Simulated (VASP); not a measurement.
## GaMo: single point with PBE

Crystal: GaMo.

```xyz
2
Lattice="1.4325 0.8271 4.4141 -1.4325 0.8271 4.4141 0.0000 -1.6541 4.4141" Properties=species:S:1:pos:R:3 pbc="T T T"
Ga    0.0000    0.0000    6.6212
Mo    0.0000    0.0000    0.0000
```

The cell was generated, and may not be a known phase.

* Program: VASP 6.6.1
* Task: single point
* Functional: PBE
* Potentials or basis: VASP PAW PBE potentials, release 64 (Ga_d, Mo_sv)
* Cutoff: 520 eV
* k mesh: 6 × 6 × 6
* Occupations: gaussian, width 0.1 eV
* Spin: collinear spin
* Starting moments: [0.0, 1.0] μB

The pressure is 0.8 GPa, the net moment is 0.00 μB per cell and the valence electrons inside the program's atomic spheres are Ga 11.73; Mo 12.39.

Stress tensor (GPa, compression positive):
```
-0.13  0.00  0.00
 0.00 -0.13  0.00
 0.00  0.00  2.52
```

Levels at points of the mesh, in eV from the Fermi level:
Spin up:
| k point | band 10 | band 11 | band 12 | band 13 | band 14 | band 15 | band 16 | band 17 |
| --- | --- | --- | --- | --- | --- | --- | --- | --- |
| (0.00, 0.00, 0.00) | -10.77 | -3.97 | -1.82 | -0.61 | -0.61 | 1.60 | 1.60 | 5.10 |
| (0.50, 0.00, 0.00) | -5.30 | -4.31 | -4.24 | -2.51 | 0.15 | 3.62 | 3.92 | 4.11 |
| (0.50, 0.50, 0.00) | -6.12 | -3.72 | -3.33 | -0.73 | 0.51 | 0.78 | 3.29 | 3.62 |
| (0.50, 0.50, 0.50) | -9.53 | -6.28 | -2.40 | -0.70 | -0.70 | 1.54 | 1.54 | 9.07 |
Spin down:
| k point | band 10 | band 11 | band 12 | band 13 | band 14 | band 15 | band 16 | band 17 |
| --- | --- | --- | --- | --- | --- | --- | --- | --- |
| (0.00, 0.00, 0.00) | -10.77 | -3.97 | -1.82 | -0.61 | -0.61 | 1.60 | 1.60 | 5.10 |
| (0.50, 0.00, 0.00) | -5.30 | -4.31 | -4.24 | -2.51 | 0.15 | 3.62 | 3.92 | 4.11 |
| (0.50, 0.50, 0.00) | -6.12 | -3.72 | -3.33 | -0.73 | 0.51 | 0.78 | 3.29 | 3.62 |
| (0.50, 0.50, 0.50) | -9.53 | -6.28 | -2.40 | -0.70 | -0.70 | 1.54 | 1.54 | 9.07 |

Run time: 53 s on 1 thread of Intel Xeon 8481C, with other jobs on the host, peak memory 0.26 GiB.

Caveat: the k points lie up to 0.43 Å⁻¹ apart.
